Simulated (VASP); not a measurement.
# Be3Te (Fd-3m) in VASP: single point with PBE

Aim: the single point of Be3Te with PBE.

Everything below comes from runs of VASP 6.6.1. Logs are shortened: lines on timing, memory, paths and dates and some standing lists are left out, and cuts for length are marked.

### 1 The cell of the first run

It takes space group Fd-3m (No. 227, cubic). Conventional cell: a = 8.672 Å, b = 8.672 Å, c = 8.672 Å, α = 90.00°, β = 90.00°, γ = 90.00°. Within 2.5 Å of Be (site symmetry -43m) lie 4 Be at 1.88 Å. Within 2.5 Å of Be (site symmetry -3m) lie 2 Be at 1.88 Å. Te (site symmetry -43m) has 22 Be at 3.60 to 4.34 Å and 4 Te at 3.76 Å within 4.7 Å.

The cell was generated, and may not be a known phase.

### 2 Single point, PBE

Contents of INCAR:

```
SYSTEM = Be3Te
  PREC = Accurate
  ENCUT = 600
  EDIFF = 1E-6
  ISMEAR = 0
  SIGMA = 0.2
  LREAL = .FALSE.
  LASPH = .TRUE.
  NELM = 120
  ALGO = Normal
  ISIF = 2
  LWAVE = .FALSE.
  LCHARG = .FALSE.
  GGA = PE
  NBANDS = 22
  GGA_COMPAT = .FALSE.
```

Contents of KPOINTS:

```
Automatic mesh
0
G
  4 4 4
  0 0 0
```

Contents of POSCAR:

```
Be3Te
1.0
    0.0000000000      4.3359677702      4.3359677702
    4.3359677702      0.0000000000      4.3359677702
    4.3359677702      4.3359677702      0.0000000000
Be Te
6 2
Direct
    0.7500000000      0.7500000000      0.7500000000
    0.5000000000      0.5000000000      0.5000000000
    0.6250000000      0.6250000000      0.6250000000
    0.6250000000      0.6250000000      0.1250000000
    0.6250000000      0.1250000000      0.6250000000
    0.1250000000      0.6250000000      0.6250000000
    0.0000000000      0.0000000000      0.0000000000
    0.2500000000      0.2500000000      0.2500000000
```

Potentials or basis: VASP PAW PBE potentials, release 64 (Be, Te).

Command:

```sh
cat potpaw_PBE.64/Be/POTCAR potpaw_PBE.64/Te/POTCAR > POTCAR
mpirun -np 1 vasp_std > vasp.out
```

OUTCAR:

```text
SYSTEM = Be3Te
   PREC = Accurate
   ENCUT = 600
   EDIFF = 1E-6
   ISMEAR = 0
   LREAL = .FALSE.
   LASPH = .TRUE.
   NELM = 120
   ISIF = 2
   GGA = PE

 ion  position               nearest neighbor table
   1  0.750  0.750  0.750-   3 1.88   4 1.88   5 1.88   6 1.88
   2  0.500  0.500  0.500-   3 1.88   4 1.88   5 1.88   6 1.88
   3  0.625  0.625  0.625-   1 1.88   2 1.88
   4  0.625  0.625  0.125-   1 1.88   2 1.88
   5  0.625  0.125  0.625-   1 1.88   2 1.88
   6  0.125  0.625  0.625-   1 1.88   2 1.88
   7  0.000  0.000  0.000-
   8  0.250  0.250  0.250-

  LATTYP: Found a face centered cubic cell.
 ALAT       =     8.6719355404

  Lattice vectors:

 A1 = (   0.0000000000,   4.3359677702,   4.3359677702)
 A2 = (   4.3359677702,   0.0000000000,   4.3359677702)
 A3 = (   4.3359677702,   4.3359677702,   0.0000000000)

Analysis of symmetry for initial positions (statically):
=====================================================================
 Subroutine PRICEL returns:
 Original cell was already a primitive cell.

 Routine SETGRP: Setting up the symmetry group for a
 face centered cubic supercell.

 Subroutine GETGRP returns: Found 48 space group operations
 (whereof 24 operations were pure point group operations)
 out of a pool of 48 trial point group operations.

The static configuration has the point symmetry T_d .
 The point group associated with its full space group is O_h .

Analysis of symmetry for dynamics (positions and initial velocities):
=====================================================================
 Subroutine PRICEL returns:
 Original cell was already a primitive cell.

 Routine SETGRP: Setting up the symmetry group for a
 face centered cubic supercell.

 Subroutine GETGRP returns: Found 48 space group operations
 (whereof 24 operations were pure point group operations)
 out of a pool of 48 trial point group operations.

The dynamic configuration has the point symmetry T_d .
 The point group associated with its full space group is O_h .

 Subroutine INISYM returns: Found 48 space group operations
 (whereof 24 operations are pure point group operations),
 and found     1 'primitive' translations

----------------------------------------------------------------------------------------

                                     Primitive cell

  volume of cell :     163.0377

  direct lattice vectors                    reciprocal lattice vectors
     0.000000000  4.335967770  4.335967770    -0.115314510  0.115314510  0.115314510
     4.335967770  0.000000000  4.335967770     0.115314510 -0.115314510  0.115314510
     4.335967770  4.335967770  0.000000000     0.115314510  0.115314510 -0.115314510

  length of vectors
     6.131984427  6.131984427  6.131984427     0.199730591  0.199730591  0.199730591

  position of ions in fractional coordinates (direct lattice)
     0.750000000  0.750000000  0.750000000
     0.500000000  0.500000000  0.500000000
     0.625000000  0.625000000  0.625000000
     0.625000000  0.625000000  0.125000000
     0.625000000  0.125000000  0.625000000
     0.125000000  0.625000000  0.625000000
     0.000000000  0.000000000  0.000000000
     0.250000000  0.250000000  0.250000000

  ion indices of the primitive-cell ions
   primitive index   ion index
                 1           1
                 2           2
                 3           3
                 4           4
                 5           5
                 6           6
                 7           7
                 8           8

----------------------------------------------------------------------------------------

 KPOINTS: Automatic mesh

Automatic generation of k-mesh.
 Grid dimensions read from file:
 generate k-points for:    4    4    4

 Generating k-lattice:

  Cartesian coordinates                     Fractional coordinates (reciprocal lattice)
    -0.028828628  0.028828628  0.028828628     0.250000000  0.000000000  0.000000000
     0.028828628 -0.028828628  0.028828628     0.000000000  0.250000000  0.000000000
     0.028828628  0.028828628 -0.028828628     0.000000000  0.000000000  0.250000000

  Length of vectors
     0.049932648  0.049932648  0.049932648

  Shift w.r.t. Gamma in fractional coordinates (k-lattice)
     0.000000000  0.000000000  0.000000000

 Subroutine IBZKPT returns following result:
 ===========================================

 Found      8 irreducible k-points:

 Following reciprocal coordinates:
            Coordinates               Weight
  0.000000  0.000000  0.000000      1.000000
  0.250000  0.000000  0.000000      8.000000
  0.500000  0.000000  0.000000      4.000000
  0.250000  0.250000  0.000000      6.000000
  0.500000  0.250000  0.000000     24.000000
 -0.250000  0.250000  0.000000     12.000000
  0.500000  0.500000  0.000000      3.000000
 -0.250000  0.500000  0.250000      6.000000
   k-points           NKPTS =      8   k-points in BZ     NKDIM =      8   number of bands    NBANDS=     22
   number of dos      NEDOS =    301   number of ions     NIONS =      8
   total plane-waves  NPLWV = 125000
   dimension x,y,z NGX =    50 NGY =   50 NGZ =   50
   dimension x,y,z NGXF=   100 NGYF=  100 NGZF=  100
   ions per type =               6   2
   NGX,Y,Z   is equivalent  to a cutoff of  13.56, 13.56, 13.56 a.u.
   NGXF,Y,Z  is equivalent  to a cutoff of  27.11, 27.11, 27.11 a.u.
 SYSTEM =  Be3Te
   PREC   = accura    normal or accurate (medium, high low for compatibility)
   ISTART =      0    job   : 0-new  1-cont  2-samecut
   ICHARG =      2    charge: 1-file 2-atom 10-const
   ISPIN  =      1    spin polarized calculation?
   LNONCOLLINEAR =      F non collinear calculations
   LSORBIT =      F    spin-orbit coupling
   LASPH  =      T    aspherical Exc in radial PAW
   ENCUT  =  600.0 eV  44.10 Ry    6.64 a.u.  12.25 12.25 12.25*2*pi/ulx,y,z
   NELM   =    120;   NELMIN=  2; NELMDL= -5     # of ELM steps
   EDIFF  = 0.1E-05   stopping-criterion for ELM
   LREAL  =      F    real-space projection
   EDIFFG = 0.1E-04   stopping-criterion for IOM
   NSW    =      0    number of steps for IOM
   IBRION =     -1    ionic relax: 0-MD 1-quasi-New 2-CG
   NFREE  =      0    steps in history (QN), initial steepest desc. (CG)
   ISIF   =      2    stress and relaxation
   ISYM   =      2    0-nonsym 1-usesym 2-fastsym
   POTIM  = 0.5000    time-step for ionic-motion
   TEBEG  =    0.0;   TEEND  =   0.0 temperature during run
   PSTRESS=    0.0 pullay stress
   NELECT =      24.0000    total number of electrons
   NUPDOWN=      -1.0000    fix difference up-down
   EMIN   =  10.00;   EMAX   =-10.00  energy-range for DOS
   EFERMI =   0.00;   METHOD = LEGACY
   ISMEAR =     0;   SIGMA  =   0.20  broadening in eV -4-tet -1-fermi 0-gaus
   EFERMI_NEDOS =   21; number of points for ismear=-14 and -15
   IALGO  =     38    algorithm
   IMIX   =      4    mixing-type and parameters
     AMIX     =   0.40;   BMIX     =  1.00
     AMIX_MAG =   1.60;   BMIX_MAG =  1.00
  volume/ion in A,a.u.               =      20.38       137.53
  Fermi-wavevector in a.u.,A,eV,Ry     =   0.864402  1.633483 10.166153  0.747191
  Thomas-Fermi vector in A             =   1.982494
   LORBIT       =      0    0 simple, 1 ext, 2 COOP (PROOUT), +10 PAW based schemes
   GGA     = PE    functional components
   LHFCALC =     F    Hartree Fock is set to
   AEXX    =    0.0000 exact exchange contribution
   IVDW    =     0    specifies the selected vdW correction
   LEPSILON=     F    determine dielectric tensor
   LRPA    =     F    only Hartree local field effects (RPA)
 non-spin polarized calculation
 Gauss-broadening in eV      SIGMA  =   0.20
  energy-cutoff  :      600.00
  volume of cell :      163.04
 maximum number of plane-waves:      5521
 NGX is ok and might be reduce to    50

 number of electron      24.0000001 magnetization

 Free energy of the ion-electron system (eV)
  ---------------------------------------------------
  ext. energy  EPLUGINS =         0.00000000
  ---------------------------------------------------
  free energy    TOTEN  =       -15.96883986 eV

  energy without entropy =      -15.78045954  energy(sigma->0) =      -15.87464970

 E-fermi :   2.9563     XC(G=0):  -8.6558

 val. band max:        2.8967963859   @ k =   0.5000   0.2500   0.0000
 cond. band min:       3.0114105241   @ k =   0.5000   0.0000   0.0000
 fundamental gap:      0.1146141382
 Fermi energy:         2.9562502100

 k-point     1 :       0.0000    0.0000    0.0000
  band No.  band energies     occupation
      1      -8.2795      2.00000
      2      -6.8473      2.00000
      3      -2.1329      2.00000
      4      -0.4271      2.00000
      5       0.5182      2.00000
      6       0.5182      2.00000
[... 14 lines left out ...]
     21       9.0550      0.00000
     22       9.6834      0.00000

 k-point     2 :       0.2500    0.0000    0.0000
  band No.  band energies     occupation
      1      -8.1346      2.00000
      2      -7.0120      2.00000
      3      -2.4137      2.00000
      4      -0.8749      2.00000
      5       0.0682      2.00000
      6       0.0682      2.00000
[... 14 lines left out ...]
     21       8.5393      0.00000
     22       8.6159      0.00000

 k-point     3 :       0.5000    0.0000    0.0000
  band No.  band energies     occupation
      1      -7.9243      2.00000
      2      -7.2412      2.00000
      3      -2.7108      2.00000
      4      -1.1807      2.00000
      5      -0.0278      2.00000
      6      -0.0278      2.00000
[... 14 lines left out ...]
     21       7.6161      0.00000
     22       8.0957      0.00000

 k-point     4 :       0.2500    0.2500    0.0000
  band No.  band energies     occupation
      1      -8.0787      2.00000
      2      -7.0727      2.00000
      3      -2.3418      2.00000
      4      -1.0915      2.00000
      5      -0.5931      2.00000
      6      -0.5931      2.00000
[... 14 lines left out ...]
     21       8.4091      0.00000
     22       8.4091      0.00000

 k-point     5 :       0.5000    0.2500    0.0000
  band No.  band energies     occupation
      1      -7.8292      2.00000
      2      -7.3373      2.00000
      3      -2.5712      2.00000
      4      -1.6831      2.00000
      5      -0.6975      2.00000
      6      -0.0173      2.00000
[... 14 lines left out ...]
     21       7.8383      0.00000
     22       7.9540      0.00000

 k-point     6 :      -0.2500    0.2500    0.0000
  band No.  band energies     occupation
      1      -7.9315      2.00000
      2      -7.2304      2.00000
      3      -2.6090      2.00000
      4      -1.4732      2.00000
      5      -0.2090      2.00000
      6       0.0626      2.00000
[... 14 lines left out ...]
     21       7.8899      0.00000
     22       7.9592      0.00000

 k-point     7 :       0.5000    0.5000    0.0000
  band No.  band energies     occupation
      1      -7.5856      2.00000
      2      -7.5856      2.00000
      3      -2.1164      2.00000
      4      -2.1164      2.00000
      5      -1.0055      2.00000
      6      -1.0055      2.00000
[... 14 lines left out ...]
     21       7.6197      0.00000
     22       7.6197      0.00000

 k-point     8 :      -0.2500    0.5000    0.2500
  band No.  band energies     occupation
      1      -7.5845      2.00000
      2      -7.5845      2.00000
      3      -2.3274      2.00000
      4      -2.3274      2.00000
      5      -0.0537      2.00000
      6      -0.0537      2.00000
[... 14 lines left out ...]
     21       7.8875      0.00000
     22       7.8875      0.00000

------------------------ aborting loop because EDIFF is reached ----------------------------------------

  FORCE on cell =-STRESS in cart. coord.  units (eV):
  Direction    XX          YY          ZZ          XY          YZ          ZX
  --------------------------------------------------------------------------------------
  -------------------------------------------------------------------------------------
  Total        0.6135956      0.6135956      0.6135956     -0.0000000      0.0000000     -0.0000000
  in kB        6.0298252      6.0298252      6.0298252     -0.0000000      0.0000000     -0.0000000
  external PRESSURE =       6.0298252 kB  Pullay stress =       0.0000000 kB

 VOLUME and BASIS-vectors are now :
 -----------------------------------------------------------------------------
  energy-cutoff  :      600.00
  volume of cell :      163.04
      direct lattice vectors                 reciprocal lattice vectors
     0.000000000  4.335967770  4.335967770    -0.115314510  0.115314510  0.115314510
     4.335967770  0.000000000  4.335967770     0.115314510 -0.115314510  0.115314510
     4.335967770  4.335967770  0.000000000     0.115314510  0.115314510 -0.115314510

 POSITION                                       TOTAL-FORCE (eV/Angst)
 -----------------------------------------------------------------------------------
      6.50395      6.50395      6.50395         0.000000      0.000000     -0.000000
      4.33597      4.33597      4.33597        -0.000000     -0.000000     -0.000000
      5.41996      5.41996      5.41996        -0.000000      0.000000      0.000000
      3.25198      3.25198      5.41996        -0.000000      0.000000      0.000000
      3.25198      5.41996      3.25198        -0.000000      0.000000      0.000000
      5.41996      3.25198      3.25198        -0.000000      0.000000      0.000000
      0.00000      0.00000      0.00000         0.000000      0.000000     -0.000000
      2.16798      2.16798      2.16798        -0.000000     -0.000000      0.000000
 -----------------------------------------------------------------------------------
    total drift:                               -0.000000     -0.000000      0.000000

  FREE ENERGIE OF THE ION-ELECTRON SYSTEM (eV)
  ---------------------------------------------------
  free  energy   TOTEN  =       -15.9688398647 eV

  energy  without entropy=      -15.7804595351  energy(sigma->0) =      -15.87464970
```

Run time: 64 s. Hardware: 1 thread of Intel Xeon (Emerald Rapids), shared host; peak memory 0.34 GiB.

What came out:

```
Free energy            : -15.9688 eV
Pressure               : 0.6 GPa
Band gap on the k mesh : zero (bands 12 and 13 overlap by 1.32 eV)
```

Caveat: spin-orbit coupling is left out, which moves the levels of the heavy elements.

The gap in the log of VASP goes by the Fermi energy; the results here count the filled bands.